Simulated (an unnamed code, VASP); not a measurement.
TiAl in VASP and in the unnamed code

```
CELL_PARAMETERS angstrom
2.86726 0.00000 0.00000
-1.43363 2.49554 0.00000
0.00000 0.00000 4.67808
ATOMIC_POSITIONS crystal
Ti 0.00000 0.00000 0.00000
Al 0.33333 0.66667 0.50000
```

Change from the starting cell: strain +0.0050 x Voigt [0, 1, 0, 0, 0, 0], atoms carried along.

Alike in both runs: task single point; functional r2SCAN; k mesh 18 × 18 × 10; occupations gaussian, width 0.15 eV; no spin polarisation.

```csv
,VASP,unnamed code
version,VASP 6.6.1,unnamed code
potentials or method,"VASP PAW PBE potentials, release 64 (Ti_sv, Al)","scalar-relativistic, plane waves, PAW"
plane-wave cutoff (eV),520,500
valence electrons in the cell,15,15
```

```tsv
	VASP	unnamed code	unnamed code less VASP
gap on the k mesh at the Fermi level (eV)	none	none	-
pressure (GPa)	-1.5	-1.6	-0.09
traceless stress, the component that is largest in VASP (GPa)	-1.00	-1.00	-0.005
rms of the force components (eV/Å)	0.010	0.010	-0.0001
```

VASP's potentials were made for PBE, not for r2SCAN. Atom by atom the forces differ by 0.000 eV/Å (rms over components). A gap of «none» marks a metal or a gap that the smearing closes.

Time and hardware:

|  | VASP | unnamed code |
| --- | --- | --- |
| wall time | not given | 76 s |
| run on | 1 core | 1 thread |
| processor | Intel Xeon 8259CL | Intel Xeon at 2.5 GHz (Skylake/Cascade Lake) |
| launch command | `mpirun -np 1 vasp_std > vasp.out` | `dft run input.yaml --threads 1 --pin off --max-ram 2560MiB --backend cpu --events-out ev --progress --plain --runs-dir out` |

Each time is that of a single run on a shared host, so it is rough. A run may also have computed things that aren't shown. The unnamed code was a development build.
